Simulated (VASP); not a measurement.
# NaZr12 (a cell with a defect) in VASP: notebook

Runs on NaZr12 (a cell with a defect). Level: PBE+D3(BJ). Tasks: single point.

All numbers are computed with VASP 6.6.1; they aren't measurements. Logs are shortened: lines on timing, memory, paths and dates and some standing lists are left out, and cuts for length are marked.

## (1) The cell of the first run

The cell holds a defect, 13 atoms: a = 6.460 Å, b = 9.690 Å, c = 5.145 Å, α = 90.00°, β = 90.00°, γ = 120.00°.

## (2) Single point, PBE+D3(BJ)

The input, INCAR:

```
SYSTEM = NaZr12
PREC     = Accurate       ! precision mode
ENCUT    = 520            ! plane-wave cutoff, eV
EDIFF    = 1E-6           ! SCF threshold, eV
ISMEAR   = 0              ! smearing method
SIGMA    = 0.05           ! smearing width, eV
LREAL    = .False.        ! projectors in reciprocal space
LASPH    = .True.         ! aspherical terms in the spheres
NELM     = 80             ! most SCF steps
ALGO     = Normal         ! electronic algorithm
ISIF     = 2              ! what is computed and relaxed
LWAVE    = .False.        ! write WAVECAR
LCHARG   = .True.         ! write CHGCAR
GGA      = PE             ! functional
IVDW     = 12             ! dispersion correction
LVHAR    = .True.       
NBANDS   = 88             ! bands
KPAR     = 4
```

The input, KPOINTS:

```
regular mesh
0
Gamma
  4 3 4
  0 0 0
```

The input, POSCAR:

```
NaZr12
1.0
    6.4600000000      0.0000000000      0.0000000000
   -4.8450000000      8.3917860000      0.0000000000
    0.0000000000      0.0000000000      5.1453900000
Zr Na
12 1
Direct
    0.0281627617      0.0161198520      0.0222690951
    0.1947989988      0.2218179286      0.5610150631
   -0.0566751766      0.2730700698      0.1683960235
    0.2339170124      0.6315939507      0.3517356787
   -0.0173155455      0.6830662223     -0.0410403519
    0.1493828797      0.8886719415      0.4975216990
    0.4738673508     -0.0210120233      0.0272440012
    0.6216364525      0.2086540913      0.5725310885
    0.5037711592      0.3451036149      0.0433616992
    0.6737642447      0.5594237144      0.4767912339
    0.5558255512      0.6958481378     -0.0523178046
    0.7039884574      0.9254629721      0.4928145056
    0.0888732536      0.4524480278      0.7602467687
```

Potentials or basis: VASP PAW PBE potentials, release 64 (Zr_sv, Na_pv).

On the command line:

```sh
cat potpaw_PBE.64/Zr_sv/POTCAR potpaw_PBE.64/Na_pv/POTCAR > POTCAR
mpirun -np 4 vasp_std > vasp.out
```

OUTCAR:

```text
SYSTEM = NaZr12
   PREC = Accurate
   ENCUT = 520
   EDIFF = 1E-6
   ISMEAR = 0
   LREAL = .False.
   LASPH = .True.
   NELM = 80
   ISIF = 2
   GGA = PE
   IVDW = 12
 IVDW          = 12

 ion  position               nearest neighbor table
   1  0.028  0.016  0.022-   3 2.90   2 2.94   6 3.01  12 3.03   7 3.08  11 3.10   5 3.11   9 3.13
                             6 3.22   2 3.27  12 3.28   7 3.42
   2  0.195  0.222  0.561-   3 2.79   8 2.82  13 2.84   1 2.94   9 3.03  12 3.05   6 3.11   9 3.18
                            10 3.22   1 3.27   8 3.64   3 3.67
   3  0.943  0.273  0.168-  13 2.58   8 2.78   2 2.79   1 2.90   7 3.03   4 3.16   9 3.31  12 3.36
                             9 3.39   8 3.58   2 3.67
   4  0.234  0.632  0.352-  13 2.59  11 2.78   5 2.79   6 2.90  12 3.03   3 3.16  10 3.31   7 3.36
                            10 3.39  11 3.58   5 3.67
   5  0.983  0.683  0.959-   4 2.79  11 2.82  13 2.84   6 2.94  10 3.03   7 3.05   1 3.11  10 3.18
                             9 3.22   6 3.27  11 3.64   4 3.67
   6  0.149  0.889  0.498-   4 2.90   5 2.94   1 3.01   7 3.03  12 3.07   8 3.10   2 3.11  10 3.13
                             1 3.22   5 3.27   7 3.28  12 3.42
   7  0.474  0.979  0.027-  12 3.00   6 3.03   3 3.03   8 3.04   5 3.05  11 3.07   1 3.08   6 3.28
                            12 3.29   4 3.36   8 3.41   1 3.42   9 3.46
   8  0.622  0.209  0.573-   3 2.78   2 2.82  13 2.91   9 3.03   7 3.04  12 3.07   6 3.10   9 3.28
                            10 3.28   7 3.41   3 3.58   2 3.64
   9  0.504  0.345  0.043-  10 2.87   2 3.03   8 3.03   1 3.13   2 3.18   5 3.22   8 3.28  11 3.28
                             3 3.31   3 3.39  10 3.43   7 3.46
  10  0.674  0.559  0.477-   9 2.87   5 3.03  11 3.03   6 3.13   5 3.18   2 3.22  11 3.28   8 3.28
                             4 3.31   4 3.39   9 3.43  12 3.45
  11  0.556  0.696  0.948-   4 2.78   5 2.82  13 2.91  10 3.03  12 3.04   7 3.07   1 3.10  10 3.28
                             9 3.28  12 3.41   4 3.58   5 3.64
  12  0.704  0.925  0.493-   7 3.00   1 3.03   4 3.03  11 3.04   2 3.05   6 3.07   8 3.07   1 3.28
                             7 3.29   3 3.36  11 3.41   6 3.42  10 3.45
  13  0.089  0.452  0.760-   3 2.58   4 2.59   2 2.84   5 2.84  11 2.91   8 2.91

  LATTYP: Found a simple monoclinic cell.
 ALAT       =     6.4600000000
 B/A-ratio  =     0.7965000000
 C/A-ratio  =     1.3228756308
 COS(beta)  =    -0.1889822400

  Lattice vectors:

 A1 = (   6.4600000000,   0.0000000000,   0.0000000000)
 A2 = (   0.0000000000,   0.0000000000,   5.1453900000)
 A3 = (  -1.6150000000,  -8.3917860000,   0.0000000000)

Analysis of symmetry for initial positions (statically):
=====================================================================
 Subroutine PRICEL returns:
 Original cell was already a primitive cell.

 Routine SETGRP: Setting up the symmetry group for a
 simple monoclinic supercell.

 Subroutine GETGRP returns: Found  1 space group operations
 (whereof  1 operations were pure point group operations)
 out of a pool of  4 trial point group operations.

The static configuration has the point symmetry C_1 .

Analysis of symmetry for dynamics (positions and initial velocities):
=====================================================================
 Subroutine PRICEL returns:
 Original cell was already a primitive cell.

 Routine SETGRP: Setting up the symmetry group for a
 simple monoclinic supercell.

 Subroutine GETGRP returns: Found  1 space group operations
 (whereof  1 operations were pure point group operations)
 out of a pool of  4 trial point group operations.

The dynamic configuration has the point symmetry C_1 .

 Subroutine INISYM returns: Found  1 space group operations
 (whereof  1 operations are pure point group operations),
 and found     1 'primitive' translations

----------------------------------------------------------------------------------------

                                     Primitive cell

  volume of cell :     278.9364

  direct lattice vectors                    reciprocal lattice vectors
     6.460000000  0.000000000  0.000000000     0.154798762  0.089373108  0.000000000
    -4.845000000  8.391786000  0.000000000     0.000000000  0.119164145  0.000000000
     0.000000000  0.000000000  5.145390000     0.000000000  0.000000000  0.194348728

  length of vectors
     6.460000000  9.689999859  5.145390000     0.178746214  0.119164145  0.194348728

[... 45 lines left out ...]

  Length of vectors
     0.044686554  0.039721382  0.048587182

  Shift w.r.t. Gamma in fractional coordinates (k-lattice)
     0.000000000  0.000000000  0.000000000

 Subroutine IBZKPT returns following result:
 ===========================================

 Found     26 irreducible k-points:

 Following reciprocal coordinates:
            Coordinates               Weight
  0.000000  0.000000  0.000000      1.000000
  0.250000 -0.000000  0.000000      2.000000
  0.500000 -0.000000  0.000000      1.000000
  0.000000  0.333333  0.000000      2.000000
  0.250000  0.333333  0.000000      2.000000
  0.500000  0.333333  0.000000      2.000000
[... 16 lines left out ...]
  0.000000  0.333333  0.500000      2.000000
  0.250000  0.333333  0.500000      2.000000
 [... further k-points ...]
   k-points           NKPTS =     26   k-points in BZ     NKDIM =     26   number of bands    NBANDS=     88
   number of dos      NEDOS =    301   number of ions     NIONS =     13
   total plane-waves  NPLWV = 138240
   dimension x,y,z NGX =    48 NGY =   72 NGZ =   40
   dimension x,y,z NGXF=    96 NGYF=  144 NGZF=   80
   ions per type =              12   1
   NGX,Y,Z   is equivalent  to a cutoff of  12.35, 12.35, 12.92 a.u.
   NGXF,Y,Z  is equivalent  to a cutoff of  24.71, 24.71, 25.85 a.u.
 SYSTEM =  NaZr12
   PREC   = accura    normal or accurate (medium, high low for compatibility)
   ISTART =      0    job   : 0-new  1-cont  2-samecut
   ICHARG =      2    charge: 1-file 2-atom 10-const
   ISPIN  =      1    spin polarized calculation?
   LNONCOLLINEAR =      F non collinear calculations
   LSORBIT =      F    spin-orbit coupling
   LASPH  =      T    aspherical Exc in radial PAW
   ENCUT  =  520.0 eV  38.22 Ry    6.18 a.u.  12.01 18.02  9.57*2*pi/ulx,y,z
   NELM   =     80;   NELMIN=  2; NELMDL= -5     # of ELM steps
   EDIFF  = 0.1E-05   stopping-criterion for ELM
   LREAL  =      F    real-space projection
   EDIFFG = 0.1E-04   stopping-criterion for IOM
   NSW    =      0    number of steps for IOM
   IBRION =     -1    ionic relax: 0-MD 1-quasi-New 2-CG
   NFREE  =      0    steps in history (QN), initial steepest desc. (CG)
   ISIF   =      2    stress and relaxation
   ISYM   =      2    0-nonsym 1-usesym 2-fastsym
   POTIM  = 0.5000    time-step for ionic-motion
   TEBEG  =    0.0;   TEEND  =   0.0 temperature during run
   PSTRESS=    0.0 pullay stress
   NELECT =     151.0000    total number of electrons
   NUPDOWN=      -1.0000    fix difference up-down
   EMIN   =  10.00;   EMAX   =-10.00  energy-range for DOS
   EFERMI =   0.00;   METHOD = LEGACY
   ISMEAR =     0;   SIGMA  =   0.05  broadening in eV -4-tet -1-fermi 0-gaus
   EFERMI_NEDOS =   21; number of points for ismear=-14 and -15
   IALGO  =     38    algorithm
   IMIX   =      4    mixing-type and parameters
     AMIX     =   0.40;   BMIX     =  1.00
     AMIX_MAG =   1.60;   BMIX_MAG =  1.00
  volume/ion in A,a.u.               =      21.46       144.80
  Fermi-wavevector in a.u.,A,eV,Ry     =   1.334234  2.521337 24.220832  1.780181
  Thomas-Fermi vector in A             =   2.463031
   LORBIT       =      0    0 simple, 1 ext, 2 COOP (PROOUT), +10 PAW based schemes
   GGA     = PE    functional components
   LHFCALC =     F    Hartree Fock is set to
   AEXX    =    0.0000 exact exchange contribution
   IVDW    =    12    specifies the selected vdW correction
   LEPSILON=     F    determine dielectric tensor
   LRPA    =     F    only Hartree local field effects (RPA)
 non-spin polarized calculation
 Gauss-broadening in eV      SIGMA  =   0.05
  energy-cutoff  :      520.00
  volume of cell :      278.94
 maximum number of plane-waves:      7534
   NGX = 25   NGY = 37   NGZ = 19

 number of electron     151.0000004 magnetization

 Free energy of the ion-electron system (eV)
  ---------------------------------------------------
  ext. energy  EPLUGINS =         0.00000000
  ---------------------------------------------------
  free energy    TOTEN  =       -99.37714660 eV

  energy without entropy =      -99.35374592  energy(sigma->0) =      -99.36544626

 E-fermi :   9.1041     XC(G=0): -11.2166

 val. band max:        9.1023653365   @ k =   0.0000   0.3333   0.2500
 cond. band min:       9.1092245164   @ k =   0.0000   0.3333   0.5000
 fundamental gap:      0.0068591799
 Fermi energy:         9.1041025888

 k-point     1 :       0.0000    0.0000    0.0000
  band No.  band energies     occupation
      1     -39.5370      2.00000
      2     -39.4332      2.00000
      3     -39.4118      2.00000
      4     -39.3437      2.00000
      5     -39.2931      2.00000
      6     -39.2595      2.00000
[... 2149 lines left out ...]
     86      10.3883      0.00000
     87      10.4784      0.00000

 [... further k-points ...]

 [bands above 87 left out]

------------------------ aborting loop because EDIFF is reached ----------------------------------------

 Edisp (eV)   -7.08351

 E8    (eV) :    -3.6310

  FORCE on cell =-STRESS in cart. coord.  units (eV):
  Direction    XX          YY          ZZ          XY          YZ          ZX
  --------------------------------------------------------------------------------------
  -------------------------------------------------------------------------------------
  Total       2.87407     6.51879    13.75136     1.06573    -2.15353    -0.60370
  in kB      16.50834    37.44313    78.98617     6.12145   -12.36963    -3.46761
  external pressure =       44.31 kB  Pullay stress =        0.00 kB

 VOLUME and BASIS-vectors are now :
 -----------------------------------------------------------------------------
  energy-cutoff  :      520.00
  volume of cell :      278.94
      direct lattice vectors                 reciprocal lattice vectors
     6.460000000  0.000000000  0.000000000     0.154798762  0.089373108  0.000000000
    -4.845000000  8.391786000  0.000000000     0.000000000  0.119164145  0.000000000
     0.000000000  0.000000000  5.145390000     0.000000000  0.000000000  0.194348728

 POSITION                                       TOTAL-FORCE (eV/Angst)
 -----------------------------------------------------------------------------------
      0.10383      0.13527      0.11458         0.004449     -0.002475     -0.001814
      0.18369      1.86145      2.88664         0.006787     -0.001896      0.002313
      4.77085      2.29155      0.86646        -0.000015     -0.004427      0.000548
     -1.54897      5.30020      1.80982         0.004768      0.005028      0.001891
      3.03869      5.73215      4.93422        -0.003950     -0.001214     -0.001507
     -3.34060      7.45754      2.55994         0.001766      0.003135      0.001530
     -1.68201      8.21546      0.14018        -0.007124      0.001489     -0.005277
      3.00484      1.75098      2.94590         0.001654      0.002303      0.003784
      1.58233      2.89604      0.22311        -0.001486     -0.004309     -0.004713
      1.64211      4.69456      2.45328         0.001788      0.005739      0.002074
      0.21925      5.83941      4.87619        -0.002665      0.002968      0.001990
      0.06390      7.76629      2.53572        -0.003528     -0.004260      0.002328
     -1.61799      3.79685      3.91177        -0.002443     -0.002081     -0.003147
 -----------------------------------------------------------------------------------
    total drift:                                0.000028      0.000051      0.000246

  FREE ENERGIE OF THE ION-ELECTRON SYSTEM (eV)
  ---------------------------------------------------
  free  energy   TOTEN  =      -106.4606546813 eV

  energy  without entropy=     -106.4372540079  energy(sigma->0) =     -106.44895434
```

Run time: 14 min. Hardware: 4 MPI ranks of AMD EPYC 7R43 (Zen 3), shared host; peak memory 0.59 GiB.

What came out:

```
Free energy                : -106.4607 eV
Pressure                   : 4.4 GPa
Largest force              : 0.009 eV/Å
Band gap on the k mesh     : zero (an odd number of electrons rules out a gap without spin polarisation)
Dispersion energy per atom : -0.545 eV
```

Forces on the atoms (eV/Å):
```
Zr   0.004 -0.002 -0.002
Zr   0.007 -0.002  0.002
Zr   0.000 -0.004  0.001
Zr   0.005  0.005  0.002
Zr  -0.004 -0.001 -0.002
Zr   0.002  0.003  0.002
Zr  -0.007  0.001 -0.005
Zr   0.002  0.002  0.004
Zr  -0.001 -0.004 -0.005
Zr   0.002  0.006  0.002
Zr  -0.003  0.003  0.002
Zr  -0.004 -0.004  0.002
Na  -0.002 -0.002 -0.003
```

Stress tensor (GPa, compression positive):
```
 1.65  0.61 -0.35
 0.61  3.74 -1.24
-0.35 -1.24  7.90
```

## (3) Single point, PBE+D3(BJ)

The input, INCAR:

```
ALGO = Normal
EDIFF = 1E-7
ENCUT = 520
GGA = PE
ISIF = 2
ISMEAR = 0
IVDW = 12
KPAR = 4
LASPH = True
LCHARG = True
LREAL = False
LVHAR = True
LWAVE = False
NBANDS = 88
NELM = 80
PREC = Accurate
SIGMA = 0.05
```

The input, KPOINTS:

```
k-points
0
Gamma
  4 3 4
```

The input, POSCAR:

```
NaZr12
1.0
    6.4600000000      0.0000000000      0.0000000000
   -4.8450000000      8.3917860000      0.0000000000
    0.0000000000      0.0000000000      5.1453900000
Zr Na
12 1
Direct
    0.0288909808      0.0172541197     -0.0216177992
    0.1962311661      0.2231318395      0.4400516706
   -0.0552965110      0.2746599050     -0.1685659779
    0.2359537833      0.6336851847      0.6478806253
   -0.0164215982      0.6841147323      0.0415777242
    0.1504671395      0.8900713379      0.5026202380
    0.4746005538     -0.0203399869     -0.0269567239
    0.6227017988      0.2092511558      0.4275699320
    0.5052716003      0.3459622941     -0.0428328610
    0.6757301313      0.5604526841      0.5236914870
    0.5567199256      0.6964939283      0.0520411151
    0.7051572083      0.9262698566      0.5071737295
    0.0898307113      0.4531446689      1.2402397103
```

Potentials or basis: VASP PAW PBE potentials, release 64 (Zr_sv, Na_pv).

On the command line:

```sh
cat potpaw_PBE.64/Zr_sv/POTCAR potpaw_PBE.64/Na_pv/POTCAR > POTCAR
mpirun -np 4 vasp_std > vasp.out
```

Wall time 12 min (4 MPI ranks of AMD EPYC 7R43 (Zen 3), shared host); peak memory 0.59 GiB.

Results (log left out):

```yaml
Free_energy: -106.4603 eV
Pressure: 4.4 GPa
Largest_force: 0.029 eV/Å
Band_gap_on_the_k_mesh: zero (an odd number of electrons rules out a gap without spin polarisation)
Dispersion_energy_per_atom: -0.545 eV
```

Forces in eV/Å, atoms in the order of the input:
```
Zr   0.002  0.003  0.003
Zr   0.014 -0.005 -0.020
Zr  -0.001 -0.018  0.012
Zr  -0.004 -0.028  0.003
Zr   0.016 -0.001 -0.011
Zr  -0.005 -0.003  0.013
Zr   0.006  0.011 -0.001
Zr  -0.002  0.015 -0.010
Zr  -0.010 -0.009  0.003
Zr  -0.012  0.003 -0.011
Zr  -0.003  0.008  0.006
Zr   0.005  0.010  0.001
Na  -0.006  0.013  0.012
```

Stress tensor (GPa, compression positive):
```
1.68 0.63 0.35
0.63 3.75 1.24
0.35 1.24 7.89
```

Levels at points of the mesh, in eV from the Fermi level:
```tsv
k point	band 73	band 74	band 75	band 76	band 77	band 78
(0.00, 0.00, 0.00)	-0.29	-0.06	-0.03	0.06	0.32	0.36
(0.50, 0.00, 0.00)	-0.46	-0.19	-0.01	0.01	0.13	0.34
(0.00, 0.00, 0.50)	-0.30	-0.21	-0.03	0.05	0.34	0.41
(0.50, 0.00, 0.50)	-0.51	-0.43	-0.27	-0.26	-0.10	-0.05
```
